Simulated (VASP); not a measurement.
Runs of VASP 6.6.1 on Be2C. The structure is that of space group Fm-3m (No. 225), or close to it. The cells are those of the table. 

| task | cell | k mesh | smearing | gap on the mesh (eV) | pressure (GPa) |
| --- | --- | --- | --- | --- | --- |
| single point | a = 3.061 Å, angles 60.0°, 3 atoms | 12 × 12 × 12 | gaussian 0.02 eV | 1.16 | (a) |
| single point | a = 3.508 Å, angles 60.0°, 3 atoms | 6 × 6 × 6 | gaussian 0.1 eV | 0.93 | -39.7 |
| relaxation of cell and atoms | relaxed from a = 3.508 Å, angles 60.0°, 3 atoms | 8 × 8 × 8 | gaussian 0.1 eV | 1.16 | -0.3 |
| relaxation of cell and atoms | relaxed from a = 3.061 Å, angles 60.0°, 3 atoms | 12 × 12 × 12 | gaussian 0.02 eV | 1.16 | 0.1 |
| single point | a = 3.061 Å, angles 60.0°, 3 atoms | 8 × 8 × 8 | gaussian 0.1 eV | 1.16 | 0.1 |

Alike in all rows: level PBE; potentials or basis VASP PAW PBE potentials, release 64 (Be, C); no spin polarisation; cutoff (eV) 600.

Fill in the values left out.

(a) 0.2.

Caveats: the cell stands under tension (at least some runs); the relaxation stopped at its first step, so nothing moved (at least some runs).

A k mesh can miss the band edges.

Wall-clock times with 3 atoms in the input: PBE single point (3 runs), 4.6 to 9 s each; PBE cell relaxation (2 runs), 7.4 to 18 s each. They ran on one MPI rank of Intel Xeon Platinum 8259CL (Skylake/Cascade Lake). Launch command: `mpirun -np 1 vasp_std > vasp.out`. This isn't a like-for-like benchmark. The hosts were shared, so the times are rough.
